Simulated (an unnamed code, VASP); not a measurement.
## One calculation of Al2O3, two programs

```xyz
5
Lattice="1.6167 0.9334 4.9696 -1.6167 0.9334 4.9696 0.0000 -1.8668 4.9696" Properties=species:S:1:pos:R:3 pbc="T T T"
Al    0.0000    0.0000   12.0323
Al    0.0000    0.0000    4.5731
O     0.0000    0.0000   14.4888
O     0.0000    0.0000    6.2300
O     0.0000    0.0000    2.8848
```

Alike in both runs: task single point; functional LDA; k mesh 12 × 12 × 12; occupations gaussian, width 0.05 eV; no spin polarisation.

|  | VASP | unnamed code |
| --- | --- | --- |
| version | VASP 6.6.1 | unnamed code |
| potentials or method | VASP PAW LDA potentials, release 64 (Al, O), cutoff 600 eV | scalar-relativistic, plane waves, PAW |
| valence electrons in the cell | 24 | 24 |

The unnamed code gave:

- gap on the k mesh at the Fermi level (eV): 3.21
- least direct gap on the mesh (eV): 3.37
- pressure (GPa): 1.5
- traceless stress, the component that is largest in VASP (GPa): 48.17
- rms of the force components (eV/Å): 1.238

**Question.** Which values does VASP return?

**Answer.** gap on the k mesh at the Fermi level (eV): 3.21; least direct gap on the mesh (eV): 3.36; pressure (GPa): 2.3; traceless stress, the component that is largest in VASP (GPa): 49.40; rms of the force components (eV/Å): 1.291.

LDA's correlation is that of Perdew and Zunger in VASP and of Perdew and Wang (1992) in the unnamed code. Atom by atom the forces differ by 0.055 eV/Å (rms over components).

Time and hardware:

- unnamed code: 21 s of wall time on 1 thread of an Intel Xeon at 2.5 GHz (Skylake/Cascade Lake), started by `dft run input.yaml --threads 1 --pin off --max-ram 2560MiB --backend cpu --events-out ev --progress --plain --runs-dir out`.

Each run was timed once on a host shared with other jobs, which can slow it. A run may also have computed things that aren't shown. The unnamed code was a development build.
